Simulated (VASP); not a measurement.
# SiC in VASP: relaxation of the atoms with r2SCAN

Aim: the relaxation of the atoms of SiC with r2SCAN.

Everything below comes from runs of VASP 6.6.1. Logs are shortened: lines on timing, memory, paths and dates and some standing lists are left out, and cuts for length are marked.

**1. The cell of the first run**

The cell holds a slab with vacuum, 8 atoms: a = 3.075 Å, b = 3.075 Å, c = 25.199 Å, α = 90.00°, β = 90.00°, γ = 120.00°.

**2. Relaxation of the atoms, r2SCAN**

File POSCAR:

```
SiC
1.0
    3.0751950066      0.0000000000      0.0000000000
   -1.5375975033      2.6631969973      0.0000000000
    0.0000000000      0.0000000000     25.1992617105
C Si
4 4
Selective dynamics
Direct
    0.3333333333      0.6666666667      0.3373114696  F F F
    0.6666666667      0.3333333333      0.4374764449  F F F
    0.3333333333      0.6666666667      0.5376414203  T T T
    0.6666666667      0.3333333333      0.6378063956  T T T
    0.6666666667      0.3333333333      0.3621936044  F F F
    0.3333333333      0.6666666667      0.4623585797  F F F
    0.6666666667      0.3333333333      0.5625235551  T T T
    0.3333333333      0.6666666667      0.6626885304  T T T
```

File INCAR.step1:

```
PREC = Accurate
ENCUT = 710
ISMEAR = 0
SIGMA = 0.05
LREAL = False
LASPH = True
NELM = 300
LDIPOL = True
IDIPOL = 3
DIPOL = 0.5 0.5 0.500
GGA = PE
ALGO = Normal
EDIFF = 1E-5
LWAVE = True
LCHARG = False
GGA_COMPAT = False
IBRION = 2
EDIFFG = -0.01
NELMIN = 4
NSW = 100
NELMDL = -8
AMIX = 0.1
BMIX = 1E-4
AMIX_MAG = 0.4
BMIX_MAG = 1E-4
KPAR = 4
```

File INCAR.step2:

```
PREC = Accurate
ENCUT = 710
EDIFF = 1E-7
ISMEAR = 0
SIGMA = 0.05
LREAL = False
LASPH = True
NELM = 300
ALGO = Normal
ISIF = 2
LWAVE = False
LCHARG = False
LDIPOL = True
IDIPOL = 3
DIPOL = 0.5 0.5 0.500
METAGGA = R2SCAN
LMIXTAU = True
IBRION = 2
NSW = 90
EDIFFG = -0.03
ISTART = 1
GGA_COMPAT = False
NELMIN = 4
AMIX = 0.1
BMIX = 1E-4
AMIX_MAG = 0.4
BMIX_MAG = 1E-4
KPAR = 4
```

File KPOINTS:

```
Automatic mesh
0
Gamma
  9 9 1
```

Potentials or basis: VASP PAW PBE potentials, release 64 (C, Si).

Run with:

```console
$ cat potpaw_PBE.64/C/POTCAR potpaw_PBE.64/Si/POTCAR > POTCAR
$ cp INCAR.step1 INCAR
$ mpirun -np 4 vasp_std > vasp.out
$ cp INCAR.step2 INCAR
$ mpirun -np 4 vasp_std > vasp.out
```

OUTCAR:

```text
PREC = Accurate
   ENCUT = 710
   EDIFF = 1E-7
   ISMEAR = 0
   LREAL = False
   LASPH = True
   NELM = 300
   ISIF = 2
   METAGGA = R2SCAN
   IBRION = 2
   NSW = 90
   EDIFFG = -0.03
   ISTART = 1
   NELMIN = 4
   AMIX = 0.1
   AMIX_MAG = 0.4

 ion  position               nearest neighbor table
   1  0.333  0.667  0.337-   5 1.88   5 1.88   5 1.88
   2  0.667  0.333  0.437-   6 1.88   6 1.88   6 1.88   5 1.90
   3  0.333  0.667  0.538-   7 1.88   7 1.88   7 1.88   6 1.90
   4  0.667  0.333  0.638-   8 1.88   8 1.88   8 1.88   7 1.90
   5  0.667  0.333  0.362-   1 1.88   1 1.88   1 1.88   2 1.90   6 3.09   6 3.09   6 3.09
   6  0.333  0.667  0.462-   2 1.88   2 1.88   2 1.88   3 1.90   5 3.09   5 3.09   5 3.09   7 3.09
                             7 3.09   7 3.09
   7  0.667  0.333  0.563-   3 1.88   3 1.88   3 1.88   4 1.90   8 3.09   8 3.09   8 3.09   6 3.09
                             6 3.09   6 3.09
   8  0.333  0.667  0.663-   4 1.88   4 1.88   4 1.88   7 3.09   7 3.09   7 3.09

  LATTYP: Found a hexagonal cell.
 ALAT       =     3.0751950066
 C/A-ratio  =     8.1943621970

  Lattice vectors:

 A1 = (   3.0751950066,   0.0000000000,   0.0000000000)
 A2 = (  -1.5375975033,   2.6631969973,   0.0000000000)
 A3 = (   0.0000000000,   0.0000000000,  25.1992617105)

Analysis of symmetry for initial positions (statically):
=====================================================================
 Subroutine PRICEL returns:
 Original cell was already a primitive cell.

 Routine SETGRP: Setting up the symmetry group for a
 hexagonal supercell.

 Subroutine GETGRP returns: Found  6 space group operations
 (whereof  6 operations were pure point group operations)
 out of a pool of 24 trial point group operations.

The static configuration has the point symmetry C_3v.

Analysis of symmetry for dynamics (positions and initial velocities):
=====================================================================
 Subroutine PRICEL returns:
 Original cell was already a primitive cell.

 Routine SETGRP: Setting up the symmetry group for a
 hexagonal supercell.

 Subroutine GETGRP returns: Found  6 space group operations
 (whereof  6 operations were pure point group operations)
 out of a pool of 24 trial point group operations.

The dynamic configuration has the point symmetry C_3v.

Analysis of constrained symmetry for selective dynamics:
=====================================================================
 Subroutine PRICEL returns:
 Original cell was already a primitive cell.

 Routine SETGRP: Setting up the symmetry group for a
 hexagonal supercell.

 Subroutine GETGRP returns: Found  6 space group operations
 (whereof  6 operations were pure point group operations)
 out of a pool of 24 trial point group operations.

The constrained configuration has the point symmetry C_3v.

 Subroutine INISYM returns: Found  6 space group operations
 (whereof  6 operations are pure point group operations),
 and found     1 'primitive' translations

----------------------------------------------------------------------------------------

                                     Primitive cell

  volume of cell :     206.3782

  direct lattice vectors                    reciprocal lattice vectors
     3.075195007  0.000000000  0.000000000     0.325182630  0.187744279  0.000000000
    -1.537597503  2.663196997  0.000000000     0.000000000  0.375488558  0.000000000
     0.000000000  0.000000000 25.199261711     0.000000000  0.000000000  0.039683702

  length of vectors
     3.075195007  3.075195007 25.199261711     0.375488558  0.375488558  0.039683702

  position of ions in fractional coordinates (direct lattice)
     0.333333333  0.666666667  0.337311470
     0.666666667  0.333333333  0.437476445
     0.333333333  0.666666667  0.537641420
     0.666666667  0.333333333  0.637806396
     0.666666667  0.333333333  0.362193604
     0.333333333  0.666666667  0.462358580
     0.666666667  0.333333333  0.562523555
     0.333333333  0.666666667  0.662688530

  ion indices of the primitive-cell ions
   primitive index   ion index
                 1           1
                 2           2
                 3           3
                 4           4
                 5           5
                 6           6
                 7           7
                 8           8

----------------------------------------------------------------------------------------

 KPOINTS: Automatic mesh

Automatic generation of k-mesh.
 Grid dimensions read from file:
 generate k-points for:    9    9    1

 Generating k-lattice:

  Cartesian coordinates                     Fractional coordinates (reciprocal lattice)
     0.036131403  0.020860475  0.000000000     0.111111111  0.000000000  0.000000000
     0.000000000  0.041720951  0.000000000     0.000000000  0.111111111  0.000000000
     0.000000000  0.000000000  0.039683702     0.000000000  0.000000000  1.000000000

  Length of vectors
     0.041720951  0.041720951  0.039683702

  Shift w.r.t. Gamma in fractional coordinates (k-lattice)
     0.000000000  0.000000000  0.000000000

 Subroutine IBZKPT returns following result:
 ===========================================

 Found     12 irreducible k-points:

 Following reciprocal coordinates:
            Coordinates               Weight
  0.000000  0.000000  0.000000      1.000000
  0.111111  0.000000  0.000000      6.000000
  0.222222  0.000000  0.000000      6.000000
  0.333333 -0.000000  0.000000      6.000000
  0.444444  0.000000  0.000000      6.000000
  0.111111  0.111111  0.000000      6.000000
  0.222222  0.111111  0.000000     12.000000
  0.333333  0.111111  0.000000     12.000000
  0.444444  0.111111  0.000000      6.000000
  0.222222  0.222222  0.000000      6.000000
  0.333333  0.222222  0.000000     12.000000
  0.333333  0.333333  0.000000      2.000000
   k-points           NKPTS =     12   k-points in BZ     NKDIM =     12   number of bands    NBANDS=     21
   number of dos      NEDOS =    301   number of ions     NIONS =      8
   total plane-waves  NPLWV = 175616
   dimension x,y,z NGX =    28 NGY =   28 NGZ =  224
   dimension x,y,z NGXF=    56 NGYF=   56 NGZF=  448
   ions per type =               4   4
   NGX,Y,Z   is equivalent  to a cutoff of  15.14, 15.14, 14.78 a.u.
   NGXF,Y,Z  is equivalent  to a cutoff of  30.27, 30.27, 29.56 a.u.
 SYSTEM =  unknown system
   PREC   = accura    normal or accurate (medium, high low for compatibility)
   ISTART =      1    job   : 0-new  1-cont  2-samecut
   ICHARG =      0    charge: 1-file 2-atom 10-const
   ISPIN  =      1    spin polarized calculation?
   LNONCOLLINEAR =      F non collinear calculations
   LSORBIT =      F    spin-orbit coupling
   LASPH  =      T    aspherical Exc in radial PAW
   ENCUT  =  710.0 eV  52.18 Ry    7.22 a.u.   6.68  6.68 54.75*2*pi/ulx,y,z
   NELM   =    300;   NELMIN=  4; NELMDL=  0     # of ELM steps
   EDIFF  = 0.1E-06   stopping-criterion for ELM
   LREAL  =      F    real-space projection
   EDIFFG = -.3E-01   stopping-criterion for IOM
   NSW    =     90    number of steps for IOM
   IBRION =      2    ionic relax: 0-MD 1-quasi-New 2-CG
   NFREE  =      1    steps in history (QN), initial steepest desc. (CG)
   ISIF   =      2    stress and relaxation
   ISYM   =      2    0-nonsym 1-usesym 2-fastsym
   POTIM  = 0.5000    time-step for ionic-motion
   TEBEG  =    0.0;   TEEND  =   0.0 temperature during run
   PSTRESS=    0.0 pullay stress
   NELECT =      32.0000    total number of electrons
   NUPDOWN=      -1.0000    fix difference up-down
   EMIN   =  10.00;   EMAX   =-10.00  energy-range for DOS
   EFERMI =   0.00;   METHOD = LEGACY
   ISMEAR =     0;   SIGMA  =   0.05  broadening in eV -4-tet -1-fermi 0-gaus
   EFERMI_NEDOS =   21; number of points for ismear=-14 and -15
   IALGO  =     38    algorithm
   IMIX   =      4    mixing-type and parameters
     AMIX     =   0.10;   BMIX     =  0.00
     AMIX_MAG =   0.40;   BMIX_MAG =  0.00
  volume/ion in A,a.u.               =      25.80       174.09
  Fermi-wavevector in a.u.,A,eV,Ry     =   0.879502  1.662018 10.524433  0.773524
  Thomas-Fermi vector in A             =   1.999735
   LORBIT       =      0    0 simple, 1 ext, 2 COOP (PROOUT), +10 PAW based schemes
   METAGGA = R2SCAN    functional components
   LHFCALC =     F    Hartree Fock is set to
   AEXX    =    0.0000 exact exchange contribution
   IVDW    =     0    specifies the selected vdW correction
   LEPSILON=     F    determine dielectric tensor
   LRPA    =     F    only Hartree local field effects (RPA)
 conjugate gradient relaxation of ions
 non-spin polarized calculation
 Gauss-broadening in eV      SIGMA  =   0.05
  energy-cutoff  :      710.00
  volume of cell :      206.38
 maximum number of plane-waves:      8935
 NGX is ok and might be reduce to    28

 dipolmoment           0.000000      0.000000      0.045271 electrons x Angstroem

--------------------------------------- Ionic step        1  -------------------------------------------

 number of electron      32.0000001 magnetization

 Free energy of the ion-electron system (eV)
  ---------------------------------------------------
  ext. energy  EPLUGINS =         0.00000000
  ---------------------------------------------------
  free energy    TOTEN  =       -72.58857618 eV

  energy without entropy =      -72.58024386  energy(sigma->0) =      -72.58441002

------------------------ aborting loop because EDIFF is reached ----------------------------------------

  FORCE on cell =-STRESS in cart. coord.  units (eV):
  Direction    XX          YY          ZZ          XY          YZ          ZX
  --------------------------------------------------------------------------------------
  -------------------------------------------------------------------------------------
  Total       -0.3239495     -0.3239495     -0.1863967      0.0000000      0.0000000      0.0000000
  in kB       -2.5149201     -2.5149201     -1.4470550      0.0000000      0.0000000      0.0000000
  external PRESSURE =      -2.1589651 kB  Pullay stress =       0.0000000 kB
[... 323 lines left out ...]
--------------------------------------- Ionic step        9  -------------------------------------------

 number of electron      32.0000000 magnetization

 dipolmoment           0.000000      0.000000     -0.112378 electrons x Angstroem

 Free energy of the ion-electron system (eV)
  ---------------------------------------------------
  ext. energy  EPLUGINS =         0.00000000
  ---------------------------------------------------
  free energy    TOTEN  =       -72.62369317 eV

  energy without entropy =      -72.61631791  energy(sigma->0) =      -72.62000554

 E-fermi :   0.3327     XC(G=0):  -5.4143

 val. band max:        0.3023839021   @ k =   0.4444   0.1111   0.0000
 cond. band min:       0.3456460423   @ k =   0.3333   0.2222   0.0000
 fundamental gap:      0.0432621402
 Fermi energy:         0.3327402181

 k-point     1 :       0.0000    0.0000    0.0000
  band No.  band energies     occupation
      1     -17.1667      2.00000
      2     -16.0829      2.00000
      3     -14.9294      2.00000
      4     -13.0562      2.00000
      5      -8.9469      2.00000
      6      -6.4768      2.00000
[... 277 lines left out ...]
     20       5.2134      0.00000
     21       6.5115      0.00000

------------------------ aborting loop because EDIFF is reached ----------------------------------------

 vacuum level on the upper side and lower side of the slab       (xc-potential included)        -1.230         1.210

  FORCE on cell =-STRESS in cart. coord.  units (eV):
  Direction    XX          YY          ZZ          XY          YZ          ZX
  --------------------------------------------------------------------------------------
  -------------------------------------------------------------------------------------
  Total        0.1755539      0.1755539     -0.8658202     -0.0000000      0.0000000      0.0000000
  in kB        1.3628793      1.3628793     -6.7216291     -0.0000000      0.0000000      0.0000000
  external PRESSURE =      -1.3319568 kB  Pullay stress =       0.0000000 kB
[... 23 lines left out ...]
  FREE ENERGIE OF THE ION-ELECTRON SYSTEM (eV)
  ---------------------------------------------------
  free  energy   TOTEN  =       -72.6236931704 eV

  energy  without entropy=      -72.6163179137  energy(sigma->0) =      -72.62000554

 reached required accuracy - stopping structural energy minimisation

 vacuum level on the upper side and lower side of the slab         4.629         7.115
```

Run time: 39 min. Hardware: 4 MPI ranks of AMD EPYC 7R43 (Zen 3), shared host; peak memory 0.53 GiB.

What came out:

| Quantity | Value |
| --- | --- |
| Free energy | -72.6237 eV |
| Energy gained by relaxing | 4.4 meV/atom |
| Ionic steps | 9 |
| Band gap on the k mesh | zero (bands 16 and 17 overlap by 0.27 eV) |

The path:
| step | energy change (eV) | largest force on free atoms (eV/Å) | pressure (GPa) |
| --- | --- | --- | --- |
| 1 | 0.0000 | 0.8516 | -0.22 |
| 2 | -0.0282 | 0.5245 | -0.07 |
| 3 | -0.0312 | 0.2371 | -0.12 |
| 4 | -0.0342 | 0.0958 | -0.06 |
| 5 | -0.0342 | 0.1041 | -0.05 |
| 6 | -0.0346 | 0.0382 | -0.06 |
| 7 | -0.0347 | 0.0440 | -0.06 |
| 8 | -0.0348 | 0.0373 | -0.08 |
| 9 | -0.0351 | 0.0260 | -0.13 |

Final structure:
```
C Si
1.0
     3.07520    0.00000    0.00000
    -1.53760    2.66320    0.00000
     0.00000    0.00000   25.19926
C Si
4 4
Direct
  0.33333 0.66667 0.33731
  0.66667 0.33333 0.43748
  0.33333 0.66667 0.53876
  0.66667 0.33333 0.63981
  0.66667 0.33333 0.36219
  0.33333 0.66667 0.46236
  0.66667 0.33333 0.56215
  0.33333 0.66667 0.66213
```

Caveat: the PAW data sets were made with another functional, which shifts forces and pressure a little.

The gap in the log of VASP goes by the Fermi energy; the results here count the filled bands.